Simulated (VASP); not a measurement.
Input of a VASP 6.6.1 run:

INCAR

```
SYSTEM = Sn2H3Br
PREC     = Accurate       ! precision mode
ENCUT    = 500            ! plane-wave cutoff, eV
EDIFF    = 1E-6           ! SCF threshold, eV
ISMEAR   = 0              ! smearing method
SIGMA    = 0.15           ! smearing width, eV
LREAL    = .False.        ! projectors in reciprocal space
LASPH    = .True.         ! aspherical terms in the spheres
NELM     = 120            ! most SCF steps
ALGO     = Normal         ! electronic algorithm
ISIF     = 2              ! what is computed and relaxed
LWAVE    = .False.        ! write WAVECAR
LCHARG   = .False.        ! write CHGCAR
GGA      = PE             ! functional
NBANDS   = 28             ! bands
GGA_COMPAT= .False.
```

Contents of KPOINTS:

```
regular mesh
0
Gamma
  2 2 4
  0 0 0
```

Contents of POSCAR:

```
Sn2H3Br
1.0
    3.0612187431     -4.9390200794      0.0000000000
    3.0612187431      4.9390200794      0.0000000000
    0.0000000000      0.0000000000      3.5583974685
Sn H Br
2 3 1
Direct
    0.2077873668      0.7922126332      0.0000000000
    0.7922126332      0.2077873668      0.0000000000
    0.0000000000      0.0000000000      0.0000000000
    0.5000000000      0.0000000000      0.5000000000
    0.0000000000      0.5000000000      0.5000000000
    0.5000000000      0.5000000000      0.0000000000
```

Potentials or basis: VASP PAW PBE potentials, release 64 (Sn_d, H, Br).

Run with:

```bash
$ cat potpaw_PBE.64/Sn_d/POTCAR potpaw_PBE.64/H/POTCAR potpaw_PBE.64/Br/POTCAR > POTCAR
$ mpirun -np 1 vasp_std > vasp.out
```

Problem. Predict the largest force.

Solution. 0.005 eV/Å.

Problem. What does it give for the pressure?

Solution. 0.2 GPa.

Forces in eV/Å, atoms in the order of the input:
```
Sn   0.000 -0.005  0.000
Sn   0.000  0.005  0.000
H    0.000  0.000  0.000
H    0.000  0.000  0.000
H    0.000  0.000  0.000
Br   0.000  0.000  0.000
```

Caveat: the k points lie up to 0.60 Å⁻¹ apart, too coarse for converged energies and pressures of a metal.

Time and hardware: the PBE single point behind this (6 atoms in its input) needed 37 s of wall time on one MPI rank of Intel Xeon 8481C. The host was shared, so the time is rough.
